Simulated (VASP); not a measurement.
# TiSe2 (P-3m1) in VASP: single point with PBEsol

Aim: the single point of TiSe2 with PBEsol.

Program: VASP 6.6.1. These are calculated values, not measurements. Logs are shortened: lines on timing, memory, paths and dates and some standing lists are left out, and cuts for length are marked.

## 1. The cell of the first run

It takes space group P-3m1 (No. 164, trigonal). Conventional cell: a = 3.627 Å, b = 3.627 Å, c = 5.820 Å, α = 90.00°, β = 90.00°, γ = 120.00°. Within 3.4 Å of Ti (site symmetry -3m) lie 6 Se at 2.56 Å. Within 3.4 Å of Se (site symmetry 3m) lie 3 Ti at 2.56 Å.

## 2. Single point, PBEsol

The input, INCAR:

```
PREC = Accurate
ENCUT = 500
EDIFF = 1E-6
ISMEAR = 0
SIGMA = 0.1
LREAL = F
LASPH = T
NELM = 120
ALGO = Normal
ISIF = 2
LWAVE = F
LCHARG = F
GGA = PS
ISYM = 0
NBANDS = 19
GGA_COMPAT = F
```

The input, KPOINTS:

```
Automatic mesh
0
Gamma
  12 12 6
  0.5 0.5 0.5
```

The input, POSCAR:

```
TiSe2
1.0
    3.6273863795      0.0000000000      0.0000000000
   -1.8136931898      3.1414087540      0.0000000000
    0.0000000000      0.0000000000      5.8201280206
Ti Se
1 2
Direct
    0.0000000000      0.0000000000      0.0000000000
    0.3333333333      0.6666666667      0.2544296274
    0.6666666667      0.3333333333      0.7455703726
```

Potentials or basis: VASP PAW PBE potentials, release 64 (Ti_sv, Se).

Launch:

```
cat potpaw_PBE.64/Ti_sv/POTCAR potpaw_PBE.64/Se/POTCAR > POTCAR
mpirun -np 1 vasp_std > vasp.out
```

OUTCAR:

```text
PREC = Accurate
   ENCUT = 500
   EDIFF = 1E-6
   ISMEAR = 0
   LREAL = F
   LASPH = T
   NELM = 120
   ISIF = 2
   GGA = PS
   ISYM = 0

 ion  position               nearest neighbor table
   1  0.000  0.000  0.000-   2 2.56   3 2.56   3 2.56   2 2.56   3 2.56   2 2.56
   2  0.333  0.667  0.254-   1 2.56   1 2.56   1 2.56
   3  0.667  0.333  0.746-   1 2.56   1 2.56   1 2.56

IMPORTANT INFORMATION: All symmetrisations will be switched off!
NOSYMM: (Re-)initialisation of all symmetry stuff for point group C_1.

----------------------------------------------------------------------------------------

                                     Primitive cell

  volume of cell :      66.3210

  direct lattice vectors                    reciprocal lattice vectors
     3.627386379  0.000000000  0.000000000     0.275680585  0.159164260  0.000000000
    -1.813693190  3.141408754  0.000000000     0.000000000  0.318328520  0.000000000
     0.000000000  0.000000000  5.820128021     0.000000000  0.000000000  0.171817526

  length of vectors
     3.627386379  3.627386380  5.820128021     0.318328520  0.318328520  0.171817526

  position of ions in fractional coordinates (direct lattice)
     0.000000000  0.000000000  0.000000000
     0.333333333  0.666666667  0.254429627
     0.666666667  0.333333333  0.745570373

  ion indices of the primitive-cell ions
   primitive index   ion index
                 1           1
                 2           2
                 3           3

----------------------------------------------------------------------------------------

 KPOINTS: Automatic mesh

Automatic generation of k-mesh.
 Grid dimensions read from file:
 generate k-points for:   12   12    6

 Generating k-lattice:

  Cartesian coordinates                     Fractional coordinates (reciprocal lattice)
     0.022973382  0.013263688  0.000000000     0.083333333  0.000000000  0.000000000
     0.000000000  0.026527377  0.000000000     0.000000000  0.083333333  0.000000000
     0.000000000  0.000000000  0.028636254     0.000000000  0.000000000  0.166666667

  Length of vectors
     0.026527377  0.026527377  0.028636254

  Shift w.r.t. Gamma in fractional coordinates (k-lattice)
     0.500000000  0.500000000  0.500000000

 Subroutine IBZKPT returns following result:
 ===========================================

 Found   1296 irreducible k-points:

 Following reciprocal coordinates:
            Coordinates               Weight
  0.041667  0.041667  0.083333      2.000000
 -0.041667  0.083333  0.083333      2.000000
 -0.083333  0.041667  0.083333      2.000000
 -0.041667 -0.041667  0.083333      2.000000
  0.041667 -0.083333  0.083333      2.000000
  0.083333 -0.041667  0.083333      2.000000
[... 16 lines left out ...]
  0.041667 -0.250000  0.083333      2.000000
  0.250000 -0.208333  0.083333      2.000000
 [... further k-points ...]
   k-points           NKPTS =   1296   k-points in BZ     NKDIM =   1296   number of bands    NBANDS=     19
   number of dos      NEDOS =    301   number of ions     NIONS =      3
   total plane-waves  NPLWV =  32928
   dimension x,y,z NGX =    28 NGY =   28 NGZ =   42
   dimension x,y,z NGXF=    56 NGYF=   56 NGZF=   84
   ions per type =               1   2
   NGX,Y,Z   is equivalent  to a cutoff of  12.83, 12.83, 12.00 a.u.
   NGXF,Y,Z  is equivalent  to a cutoff of  25.67, 25.67, 23.99 a.u.
 SYSTEM =  unknown system
   PREC   = accura    normal or accurate (medium, high low for compatibility)
   ISTART =      0    job   : 0-new  1-cont  2-samecut
   ICHARG =      2    charge: 1-file 2-atom 10-const
   ISPIN  =      1    spin polarized calculation?
   LNONCOLLINEAR =      F non collinear calculations
   LSORBIT =      F    spin-orbit coupling
   LASPH  =      T    aspherical Exc in radial PAW
   ENCUT  =  500.0 eV  36.75 Ry    6.06 a.u.   6.61  6.61 10.61*2*pi/ulx,y,z
   NELM   =    120;   NELMIN=  2; NELMDL= -5     # of ELM steps
   EDIFF  = 0.1E-05   stopping-criterion for ELM
   LREAL  =      F    real-space projection
   EDIFFG = 0.1E-04   stopping-criterion for IOM
   NSW    =      0    number of steps for IOM
   IBRION =     -1    ionic relax: 0-MD 1-quasi-New 2-CG
   NFREE  =      0    steps in history (QN), initial steepest desc. (CG)
   ISIF   =      2    stress and relaxation
   ISYM   =      0    0-nonsym 1-usesym 2-fastsym
   POTIM  = 0.5000    time-step for ionic-motion
   TEBEG  =    0.0;   TEEND  =   0.0 temperature during run
   PSTRESS=    0.0 pullay stress
   NELECT =      24.0000    total number of electrons
   NUPDOWN=      -1.0000    fix difference up-down
   EMIN   =  10.00;   EMAX   =-10.00  energy-range for DOS
   EFERMI =   0.00;   METHOD = LEGACY
   ISMEAR =     0;   SIGMA  =   0.10  broadening in eV -4-tet -1-fermi 0-gaus
   EFERMI_NEDOS =   21; number of points for ismear=-14 and -15
   IALGO  =     38    algorithm
   IMIX   =      4    mixing-type and parameters
     AMIX     =   0.40;   BMIX     =  1.00
     AMIX_MAG =   1.60;   BMIX_MAG =  1.00
  volume/ion in A,a.u.               =      22.11       149.19
  Fermi-wavevector in a.u.,A,eV,Ry     =   1.166617  2.204587 18.517465  1.360995
  Thomas-Fermi vector in A             =   2.303128
   LORBIT       =      0    0 simple, 1 ext, 2 COOP (PROOUT), +10 PAW based schemes
   GGA     = PS    functional components
   LHFCALC =     F    Hartree Fock is set to
   AEXX    =    0.0000 exact exchange contribution
   IVDW    =     0    specifies the selected vdW correction
   LEPSILON=     F    determine dielectric tensor
   LRPA    =     F    only Hartree local field effects (RPA)
 non-spin polarized calculation
 Gauss-broadening in eV      SIGMA  =   0.10
  energy-cutoff  :      500.00
  volume of cell :       66.32
 maximum number of plane-waves:      1720
   NGX = 13   NGY = 13   NGZ = 21

 number of electron      23.9999998 magnetization

 Free energy of the ion-electron system (eV)
  ---------------------------------------------------
  ext. energy  EPLUGINS =         0.00000000
  ---------------------------------------------------
  free energy    TOTEN  =       -19.37064259 eV

  energy without entropy =      -19.36586915  energy(sigma->0) =      -19.36825587

 E-fermi :   4.5526     XC(G=0): -10.0828

 val. band max:        4.5511563432   @ k =   0.4167  -0.3750   0.4167
 cond. band min:       4.5528344839   @ k =   0.0417  -0.0417   0.0833
 fundamental gap:      0.0016781407
 Fermi energy:         4.5525893312

 k-point     1 :       0.0417    0.0417    0.0833
  band No.  band energies     occupation
      1     -52.9987      2.00000
      2     -29.3216      2.00000
      3     -29.3185      2.00000
      4     -29.3158      2.00000
      5      -9.3001      2.00000
      6      -7.8247      2.00000
[... 11 lines left out ...]
     18      10.1164      0.00000
     19      10.4757      0.00000

 k-point     2 :      -0.0417    0.0833    0.0833
  band No.  band energies     occupation
      1     -52.9987      2.00000
      2     -29.3216      2.00000
      3     -29.3185      2.00000
      4     -29.3158      2.00000
      5      -9.3001      2.00000
      6      -7.8247      2.00000
[... 11 lines left out ...]
     18      10.1164      0.00000
     19      10.4757      0.00000

 k-point     3 :      -0.0833    0.0417    0.0833
  band No.  band energies     occupation
      1     -52.9987      2.00000
      2     -29.3216      2.00000
      3     -29.3185      2.00000
      4     -29.3158      2.00000
      5      -9.3001      2.00000
      6      -7.8247      2.00000
[... 11 lines left out ...]
     18      10.1164      0.00000
     19      10.4757      0.00000

 k-point     4 :      -0.0417   -0.0417    0.0833
  band No.  band energies     occupation
      1     -52.9987      2.00000
      2     -29.3216      2.00000
      3     -29.3185      2.00000
      4     -29.3158      2.00000
      5      -9.3001      2.00000
      6      -7.8247      2.00000
[... 11 lines left out ...]
     18      10.1164      0.00000
     19      10.4757      0.00000

 k-point     5 :       0.0417   -0.0833    0.0833
  band No.  band energies     occupation
      1     -52.9987      2.00000
      2     -29.3216      2.00000
      3     -29.3185      2.00000
      4     -29.3158      2.00000
      5      -9.3001      2.00000
      6      -7.8247      2.00000
[... 11 lines left out ...]
     18      10.1164      0.00000
     19      10.4757      0.00000

 k-point     6 :       0.0833   -0.0417    0.0833
  band No.  band energies     occupation
      1     -52.9987      2.00000
      2     -29.3216      2.00000
      3     -29.3185      2.00000
      4     -29.3158      2.00000
      5      -9.3001      2.00000
      6      -7.8247      2.00000
[... 11 lines left out ...]
     18      10.1164      0.00000
     19      10.4757      0.00000

 k-point     7 :       0.1250    0.0417    0.0833
  band No.  band energies     occupation
      1     -52.9978      2.00000
      2     -29.3294      2.00000
      3     -29.3194      2.00000
      4     -29.3182      2.00000
      5      -9.1322      2.00000
      6      -7.7883      2.00000
[... 11 lines left out ...]
     18      11.0357      0.00000
     19      11.2586      0.00000

 k-point     8 :      -0.0417    0.1667    0.0833
  band No.  band energies     occupation
      1     -52.9978      2.00000
      2     -29.3294      2.00000
      3     -29.3194      2.00000
      4     -29.3182      2.00000
      5      -9.1341      2.00000
      6      -7.7847      2.00000
[... 256 lines left out ...]
 k-point    20 :      -0.0417    0.2500    0.0833
  band No.  band energies     occupation
      1     -52.9965      2.00000
      2     -29.3458      2.00000
      3     -29.3223      2.00000
      4     -29.3157      2.00000
      5      -8.8605      2.00000
      6      -7.7250      2.00000
[... 11 lines left out ...]
     18      11.1742      0.00000
     19      11.9613      0.00000

 k-point    21 :      -0.2500    0.2083    0.0833
  band No.  band energies     occupation
      1     -52.9965      2.00000
      2     -29.3458      2.00000
      3     -29.3223      2.00000
      4     -29.3157      2.00000
      5      -8.8519      2.00000
      6      -7.7400      2.00000
[... 11 lines left out ...]
     18      11.3792      0.00000
     19      11.9051      0.00000

 k-point    22 :      -0.2083   -0.0417    0.0833
  band No.  band energies     occupation
      1     -52.9965      2.00000
      2     -29.3458      2.00000
      3     -29.3223      2.00000
      4     -29.3157      2.00000
      5      -8.8605      2.00000
      6      -7.7250      2.00000
[... 11 lines left out ...]
     18      11.1742      0.00000
     19      11.9613      0.00000

 k-point    23 :       0.0417   -0.2500    0.0833
  band No.  band energies     occupation
      1     -52.9965      2.00000
      2     -29.3458      2.00000
      3     -29.3223      2.00000
      4     -29.3157      2.00000
      5      -8.8519      2.00000
      6      -7.7400      2.00000
[... 11 lines left out ...]
     18      11.3792      0.00000
     19      11.9051      0.00000

 k-point    24 :       0.2500   -0.2083    0.0833
  band No.  band energies     occupation
      1     -52.9965      2.00000
      2     -29.3458      2.00000
      3     -29.3223      2.00000
      4     -29.3157      2.00000
      5      -8.8605      2.00000
      6      -7.7250      2.00000
[... 11 lines left out ...]
     18      11.1742      0.00000
     19      11.9613      0.00000

 [... further k-points ...]
[... 5 lines left out ...]
  --------------------------------------------------------------------------------------
  -------------------------------------------------------------------------------------
  Total       -2.0321118     -2.0321095     -0.0747618     -0.0000022      0.0000009      0.0000006
  in kB      -49.0916209    -49.0915665     -1.8060908     -0.0000531      0.0000213      0.0000145
  external PRESSURE =     -33.3297594 kB  Pullay stress =       0.0000000 kB

 VOLUME and BASIS-vectors are now :
 -----------------------------------------------------------------------------
  energy-cutoff  :      500.00
  volume of cell :       66.32
      direct lattice vectors                 reciprocal lattice vectors
     3.627386379  0.000000000  0.000000000     0.275680585  0.159164260  0.000000000
    -1.813693190  3.141408754  0.000000000     0.000000000  0.318328520  0.000000000
     0.000000000  0.000000000  5.820128021     0.000000000  0.000000000  0.171817526

 POSITION                                       TOTAL-FORCE (eV/Angst)
 -----------------------------------------------------------------------------------
      0.00000      0.00000      0.00000         0.000000     -0.000000     -0.000000
     -0.00000      2.09427      1.48081         0.000000      0.000000      0.018010
      1.81369      1.04714      4.33932        -0.000000      0.000000     -0.018010
 -----------------------------------------------------------------------------------
    total drift:                                0.000000     -0.000001     -0.000000

  FREE ENERGIE OF THE ION-ELECTRON SYSTEM (eV)
  ---------------------------------------------------
  free  energy   TOTEN  =       -19.3706425930 eV

  energy  without entropy=      -19.3658691537  energy(sigma->0) =      -19.36825587
```

Wall time 23 min (1 thread of Oxide Virtual Turin-like, shared host); peak memory 1.4 GiB.

Results:

```yaml
Free_energy: -19.3706 eV
Pressure: -3.3 GPa
Largest_force: 0.018 eV/Å
Band_gap_on_the_k_mesh: zero (bands 12 and 13 overlap by 0.25 eV)
```

Forces in eV/Å, atoms in the order of the input:
```
Ti   0.000  0.000  0.000
Se   0.000  0.000  0.018
Se   0.000  0.000 -0.018
```

Levels at points of the mesh, in eV from the Fermi level:
| k point | band 9 | band 10 | band 11 | band 12 | band 13 | band 14 | band 15 | band 16 |
| --- | --- | --- | --- | --- | --- | --- | --- | --- |
| (0.04, 0.04, 0.08) | -2.58 | -0.46 | -0.24 | 0.13 | 0.48 | 0.64 | 0.98 | 2.97 |

Caveat: the cell stands under tension; the PAW data sets were made with another functional, which shifts forces and pressure a little; this functional lacks dispersion, which binds layers or chains, so the pressure and a relaxed spacing across them are unreliable.
